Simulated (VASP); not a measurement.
# Rh (P6_3/mmc) in VASP: further runs

Runs on Rh. Level: r2SCAN. Tasks: single point.

All numbers are computed with VASP 6.6.1; they aren't measurements. Logs are shortened: lines on timing, memory, paths and dates and some standing lists are left out, and cuts for length are marked.

**1. The cell of the first run**

Symmetry: P6_3/mmc, No. 194, hexagonal system. Conventional cell: a = 2.716 Å, b = 2.716 Å, c = 8.865 Å, α = 90.00°, β = 90.00°, γ = 120.00°. Within 3.6 Å of Rh (site symmetry -3m) lie 12 Rh at 2.71 to 2.72 Å. Rh (site symmetry -6m2) has 12 Rh at 2.71 to 2.72 Å within 3.6 Å.

This isn't the form of Rh at room conditions, which is fcc.

**2. Single point, r2SCAN (equal strain along all axes, cell held: +1.0 %)**

Contents of POSCAR:

```
Rh
1.0
    2.7157365430      0.0000000000      0.0000000000
   -1.3578682715      2.3518968362      0.0000000000
    0.0000000000      0.0000000000      8.8651741697
Rh
4
Direct
    0.0000000000      0.0000000000      0.0000000000
    0.3333333333      0.6666666667      0.2500000000
    0.0000000000      0.0000000000      0.5000000000
    0.6666666667      0.3333333333      0.7500000000
```

Contents of INCAR.step1:

```
PREC = Accurate
ENCUT = 520
ISMEAR = 0
SIGMA = 0.1
LREAL = False
LASPH = True
NELM = 60
NBANDS = 38
GGA = PE
ALGO = Normal
EDIFF = 1E-4
LWAVE = True
LCHARG = False
```

Contents of INCAR.step2:

```
PREC = Accurate
ENCUT = 520
EDIFF = 1E-6
ISMEAR = 0
SIGMA = 0.1
LREAL = False
LASPH = True
NELM = 60
ALGO = Normal
ISIF = 2
LWAVE = False
LCHARG = False
METAGGA = R2SCAN
LMIXTAU = True
NBANDS = 38
ISTART = 1
```

Contents of KPOINTS:

```
regular mesh
0
Gamma
  24 24 6
```

Potentials or basis: VASP PAW PBE potentials, release 64 (Rh_pv).

Launch:

```bash
$ cat potpaw_PBE.64/Rh_pv/POTCAR > POTCAR
$ cp INCAR.step1 INCAR
$ mpirun -np 1 vasp_std > vasp.out
$ cp INCAR.step2 INCAR
$ mpirun -np 1 vasp_std > vasp.out
```

OUTCAR:

```text
PREC = Accurate
   ENCUT = 520
   EDIFF = 1E-6
   ISMEAR = 0
   LREAL = False
   LASPH = True
   NELM = 60
   ISIF = 2
   METAGGA = R2SCAN
   ISTART = 1

 ion  position               nearest neighbor table
   1  0.000  0.000  0.000-   2 2.71   4 2.71   2 2.71   4 2.71   4 2.71   2 2.71
   2  0.333  0.667  0.250-   1 2.71   3 2.71   1 2.71   3 2.71   1 2.71   3 2.71
   3  0.000  0.000  0.500-   2 2.71   4 2.71   2 2.71   4 2.71   4 2.71   2 2.71
   4  0.667  0.333  0.750-   1 2.71   3 2.71   1 2.71   3 2.71   1 2.71   3 2.71

  LATTYP: Found a hexagonal cell.
 ALAT       =     2.7157365430
 C/A-ratio  =     3.2643719408

  Lattice vectors:

 A1 = (   2.7157365430,   0.0000000000,   0.0000000000)
 A2 = (  -1.3578682715,   2.3518968362,   0.0000000000)
 A3 = (   0.0000000000,   0.0000000000,   8.8651741697)

Analysis of symmetry for initial positions (statically):
=====================================================================
 Subroutine PRICEL returns:
 Original cell was already a primitive cell.

 Routine SETGRP: Setting up the symmetry group for a
 hexagonal supercell.

 Subroutine GETGRP returns: Found 24 space group operations
 (whereof 12 operations were pure point group operations)
 out of a pool of 24 trial point group operations.

The static configuration has the point symmetry D_3d.
 The point group associated with its full space group is D_6h.

Analysis of symmetry for dynamics (positions and initial velocities):
=====================================================================
 Subroutine PRICEL returns:
 Original cell was already a primitive cell.

 Routine SETGRP: Setting up the symmetry group for a
 hexagonal supercell.

 Subroutine GETGRP returns: Found 24 space group operations
 (whereof 12 operations were pure point group operations)
 out of a pool of 24 trial point group operations.

The dynamic configuration has the point symmetry D_3d.
 The point group associated with its full space group is D_6h.

 Subroutine INISYM returns: Found 24 space group operations
 (whereof 12 operations are pure point group operations),
 and found     1 'primitive' translations

----------------------------------------------------------------------------------------

                                     Primitive cell

  volume of cell :      56.6230

  direct lattice vectors                    reciprocal lattice vectors
     2.715736543  0.000000000  0.000000000     0.368224231  0.212594359  0.000000000
    -1.357868271  2.351896836  0.000000000     0.000000000  0.425188718  0.000000000
     0.000000000  0.000000000  8.865174170     0.000000000  0.000000000  0.112800942

  length of vectors
     2.715736543  2.715736543  8.865174170     0.425188718  0.425188718  0.112800942

  position of ions in fractional coordinates (direct lattice)
     0.000000000  0.000000000  0.000000000
     0.333333333  0.666666667  0.250000000
     0.000000000  0.000000000  0.500000000
     0.666666667  0.333333333  0.750000000

  ion indices of the primitive-cell ions
   primitive index   ion index
                 1           1
                 2           2
                 3           3
                 4           4

----------------------------------------------------------------------------------------

 KPOINTS: regular mesh

Automatic generation of k-mesh.
 Grid dimensions read from file:
 generate k-points for:   24   24    6

 Generating k-lattice:

  Cartesian coordinates                     Fractional coordinates (reciprocal lattice)
     0.015342676  0.008858098  0.000000000     0.041666667  0.000000000  0.000000000
     0.000000000  0.017716197  0.000000000     0.000000000  0.041666667  0.000000000
     0.000000000  0.000000000  0.018800157     0.000000000  0.000000000  0.166666667

  Length of vectors
     0.017716197  0.017716197  0.018800157

  Shift w.r.t. Gamma in fractional coordinates (k-lattice)
     0.000000000  0.000000000  0.000000000

 Subroutine IBZKPT returns following result:
 ===========================================

 Found    244 irreducible k-points:

 Following reciprocal coordinates:
            Coordinates               Weight
  0.000000  0.000000  0.000000      1.000000
  0.041667 -0.000000  0.000000      6.000000
  0.083333 -0.000000  0.000000      6.000000
  0.125000 -0.000000  0.000000      6.000000
  0.166667 -0.000000  0.000000      6.000000
  0.208333 -0.000000  0.000000      6.000000
[... 16 lines left out ...]
  0.416667  0.041667  0.000000     12.000000
  0.458333  0.041667  0.000000     12.000000
 [... further k-points ...]
   k-points           NKPTS =    244   k-points in BZ     NKDIM =    244   number of bands    NBANDS=     38
   number of dos      NEDOS =    301   number of ions     NIONS =      4
   total plane-waves  NPLWV =  28000
   dimension x,y,z NGX =    20 NGY =   20 NGZ =   70
   dimension x,y,z NGXF=    40 NGYF=   40 NGZF=  140
   ions per type =               4
   NGX,Y,Z   is equivalent  to a cutoff of  12.24, 12.24, 13.13 a.u.
   NGXF,Y,Z  is equivalent  to a cutoff of  24.49, 24.49, 26.25 a.u.
 SYSTEM =  unknown system
   PREC   = accura    normal or accurate (medium, high low for compatibility)
   ISTART =      1    job   : 0-new  1-cont  2-samecut
   ICHARG =      0    charge: 1-file 2-atom 10-const
   ISPIN  =      1    spin polarized calculation?
   LNONCOLLINEAR =      F non collinear calculations
   LSORBIT =      F    spin-orbit coupling
   LASPH  =      T    aspherical Exc in radial PAW
   ENCUT  =  520.0 eV  38.22 Ry    6.18 a.u.   5.05  5.05 16.48*2*pi/ulx,y,z
   NELM   =     60;   NELMIN=  2; NELMDL=  0     # of ELM steps
   EDIFF  = 0.1E-05   stopping-criterion for ELM
   LREAL  =      F    real-space projection
[... 7 lines left out ...]
   TEBEG  =    0.0;   TEEND  =   0.0 temperature during run
   PSTRESS=    0.0 pullay stress
   NELECT =      60.0000    total number of electrons
   NUPDOWN=      -1.0000    fix difference up-down
   EMIN   =  10.00;   EMAX   =-10.00  energy-range for DOS
   EFERMI =   0.00;   METHOD = LEGACY
   ISMEAR =     0;   SIGMA  =   0.10  broadening in eV -4-tet -1-fermi 0-gaus
   EFERMI_NEDOS =   21; number of points for ismear=-14 and -15
   IALGO  =     38    algorithm
   IMIX   =      4    mixing-type and parameters
     AMIX     =   0.40;   BMIX     =  1.00
     AMIX_MAG =   1.60;   BMIX_MAG =  1.00
  volume/ion in A,a.u.               =      14.16        95.53
  Fermi-wavevector in a.u.,A,eV,Ry     =   1.669017  3.153985 37.900647  2.785619
  Thomas-Fermi vector in A             =   2.754764
   LORBIT       =      0    0 simple, 1 ext, 2 COOP (PROOUT), +10 PAW based schemes
   METAGGA = R2SCAN    functional components
   LHFCALC =     F    Hartree Fock is set to
   AEXX    =    0.0000 exact exchange contribution
   IVDW    =     0    specifies the selected vdW correction
   LEPSILON=     F    determine dielectric tensor
   LRPA    =     F    only Hartree local field effects (RPA)
 non-spin polarized calculation
 Gauss-broadening in eV      SIGMA  =   0.10
  energy-cutoff  :      520.00
  volume of cell :       56.62
 maximum number of plane-waves:      1548
   NGX = 11   NGY = 11   NGZ = 33

 number of electron      59.9999992 magnetization

 Free energy of the ion-electron system (eV)
  ---------------------------------------------------
  ext. energy  EPLUGINS =         0.00000000
  ---------------------------------------------------
  free energy    TOTEN  =       -96.44546014 eV

  energy without entropy =      -96.41826292  energy(sigma->0) =      -96.43186153

 E-fermi :  11.2343     XC(G=0): -14.9882

 val. band max:       11.2339150116   @ k =   0.2083   0.1667   0.1667
 cond. band min:      11.2342883352   @ k =   0.3333   0.2083   0.5000
 fundamental gap:      0.0003733236
 Fermi energy:        11.2342569749

 k-point     1 :       0.0000    0.0000    0.0000
  band No.  band energies     occupation
      1     -37.2346      2.00000
      2     -36.8915      2.00000
      3     -36.8778      2.00000
      4     -36.6225      2.00000
      5     -36.6225      2.00000
      6     -36.5846      2.00000
[... 30 lines left out ...]
     37      19.9646      0.00000
     38      26.2895      0.00000

 k-point     2 :       0.0417   -0.0000    0.0000
  band No.  band energies     occupation
      1     -37.2307      2.00000
      2     -36.8923      2.00000
      3     -36.8790      2.00000
      4     -36.6317      2.00000
      5     -36.6254      2.00000
      6     -36.5916      2.00000
[... 30 lines left out ...]
     37      19.9557      0.00000
     38      26.3551      0.00000

 k-point     3 :       0.0833   -0.0000    0.0000
  band No.  band energies     occupation
      1     -37.2191      2.00000
      2     -36.8953      2.00000
      3     -36.8831      2.00000
      4     -36.6585      2.00000
      5     -36.6340      2.00000
      6     -36.6118      2.00000
[... 30 lines left out ...]
     37      19.9307      0.00000
     38      26.5369      0.00000

 k-point     4 :       0.1250   -0.0000    0.0000
  band No.  band energies     occupation
      1     -37.2002      2.00000
      2     -36.9022      2.00000
      3     -36.8927      2.00000
      4     -36.7004      2.00000
      5     -36.6475      2.00000
      6     -36.6430      2.00000
[... 30 lines left out ...]
     37      19.8954      0.00000
     38      26.7890      0.00000
[... 703 lines left out ...]
      4     -37.0261      2.00000
      5     -36.9429      2.00000
      6     -36.7733      2.00000
[... 30 lines left out ...]
     37      20.6327      0.00000
     38      21.1423      0.00000

 k-point    23 :       0.4167    0.0417    0.0000
  band No.  band energies     occupation
      1     -37.2091      2.00000
      2     -37.1811      2.00000
      3     -37.1035      2.00000
      4     -37.0595      2.00000
      5     -36.9030      2.00000
      6     -36.7880      2.00000
[... 30 lines left out ...]
     37      20.7516      0.00000
     38      20.9120      0.00000

 k-point    24 :       0.4583    0.0417    0.0000
  band No.  band energies     occupation
      1     -37.2260      2.00000
      2     -37.1960      2.00000
      3     -37.1201      2.00000
      4     -37.0767      2.00000
      5     -36.8692      2.00000
      6     -36.8127      2.00000
[... 30 lines left out ...]
     37      20.5377      0.00000
     38      20.6024      0.00000

 [... further k-points ...]

------------------------ aborting loop because EDIFF is reached ----------------------------------------

  FORCE on cell =-STRESS in cart. coord.  units (eV):
  Direction    XX          YY          ZZ          XY          YZ          ZX
  --------------------------------------------------------------------------------------
  -------------------------------------------------------------------------------------
  Total       -2.3652327     -2.3652327     -2.4065292     -0.0000000      0.0000000     -0.0000000
  in kB      -66.9254460    -66.9254460    -68.0939534     -0.0000000      0.0000000     -0.0000000
  external PRESSURE =     -67.3149484 kB  Pullay stress =       0.0000000 kB

 VOLUME and BASIS-vectors are now :
 -----------------------------------------------------------------------------
  energy-cutoff  :      520.00
  volume of cell :       56.62
      direct lattice vectors                 reciprocal lattice vectors
     2.715736543  0.000000000  0.000000000     0.368224231  0.212594359  0.000000000
    -1.357868271  2.351896836  0.000000000     0.000000000  0.425188718  0.000000000
     0.000000000  0.000000000  8.865174170     0.000000000  0.000000000  0.112800942

 POSITION                                       TOTAL-FORCE (eV/Angst)
 -----------------------------------------------------------------------------------
      0.00000      0.00000      0.00000        -0.000000      0.000000      0.000000
     -0.00000      1.56793      2.21629        -0.000000     -0.000000     -0.000000
      0.00000      0.00000      4.43259        -0.000000      0.000000      0.000000
      1.35787      0.78397      6.64888         0.000000      0.000000     -0.000000
 -----------------------------------------------------------------------------------
    total drift:                                0.000000     -0.000000      0.000000

  FREE ENERGIE OF THE ION-ELECTRON SYSTEM (eV)
  ---------------------------------------------------
  free  energy   TOTEN  =       -96.4454601436 eV

  energy  without entropy=      -96.4182629174  energy(sigma->0) =      -96.43186153
```

It took 15 min on 1 thread of Intel Xeon 6975P-C (Granite Rapids), shared host; peak memory 0.45 GiB.

What came out:

| Item | Value |
| --- | --- |
| Free energy | -96.4455 eV |
| Pressure | -6.7 GPa |
| Band gap on the k mesh | zero (bands 30 and 31 overlap by 1.99 eV) |

Caveat: the cell differs from its parent crystal (equal strain along all axes, cell held: +1.0 %); the cell stands under tension; the PAW data sets were made with another functional, which shifts forces and pressure a little.

**3. Single point, r2SCAN (biaxial strain in the a-b plane: -2.0 %, then relaxed in part)**

Contents of POSCAR:

```
Rh
1.0
    2.6350711011      0.0000000000      0.0000000000
   -1.3175355506      2.2820385144      0.0000000000
    0.0000000000      0.0000000000      8.8896990409
Rh
4
Direct
    0.0000000000      0.0000000000      0.0000000000
    0.3333333333      0.6666666667      0.2500000000
    0.0000000000      0.0000000000      0.5000000000
    0.6666666667      0.3333333333      0.7500000000
```

Contents of INCAR.step1:

```
SYSTEM = Rh
PREC = Accurate
ENCUT = 550
ISMEAR = 0
SIGMA = 0.1
LREAL = .False.
LASPH = .True.
NELM = 120
NBANDS = 38
GGA = PE
ALGO = Normal
EDIFF = 1E-5
LWAVE = .True.
LCHARG = .False.
GGA_COMPAT = .False.
```

Contents of INCAR.step2:

```
SYSTEM = Rh
PREC = Accurate
ENCUT = 550
EDIFF = 1E-6
ISMEAR = 0
SIGMA = 0.1
LREAL = .False.
LASPH = .True.
NELM = 120
ALGO = Normal
ISIF = 2
LWAVE = .False.
LCHARG = .False.
METAGGA = R2SCAN
LMIXTAU = .True.
NBANDS = 38
ISTART = 1
GGA_COMPAT = .False.
```

Contents of KPOINTS:

```
Automatic mesh
0
Gamma
  24 24 6
  0 0 0
```

Potentials or basis: VASP PAW PBE potentials, release 64 (Rh_pv).

Launch:

```bash
$ cat potpaw_PBE.64/Rh_pv/POTCAR > POTCAR
$ cp INCAR.step1 INCAR
$ mpirun -np 1 vasp_std > vasp.out
$ cp INCAR.step2 INCAR
$ mpirun -np 1 vasp_std > vasp.out
```

It took 31 min on 1 thread of Oxide Virtual Turin-like, shared host; peak memory 0.42 GiB.

It converged, with:

```yaml
Free_energy: -96.3738 eV
Pressure: 10.1 GPa
Band_gap_on_the_k_mesh: zero (bands 30 and 31 overlap by 2.23 eV)
```

Stress tensor (GPa, compression positive):
```
14.49  0.00  0.00
 0.00 14.49  0.00
 0.00  0.00  1.18
```

Levels at points of the mesh, in eV from the Fermi level:
```csv
k point,band 26,band 27,band 28,band 29,band 30,band 31,band 32,band 33,band 34,band 35
"(0.00, 0.00, 0.00)",-2.86,-2.86,-1.45,-1.45,-0.81,-0.81,-0.38,-0.38,0.42,0.42
"(0.50, 0.00, 0.00)",0.54,0.59,0.77,0.87,0.95,0.97,1.02,1.50,2.54,4.77
"(0.00, 0.00, 0.50)",-3.04,-1.35,-1.35,-1.16,-1.16,-1.16,-1.16,0.08,0.08,0.08
"(0.50, 0.00, 0.50)",-1.02,-0.15,-0.15,0.80,0.80,1.00,1.00,3.20,3.20,4.67
```

Caveat: the cell differs from its parent crystal (biaxial strain in the a-b plane: -2.0 %, then relaxed in part); the stress differs along the axes, from 1 to 14 GPa; the PAW data sets were made with another functional, which shifts forces and pressure a little.
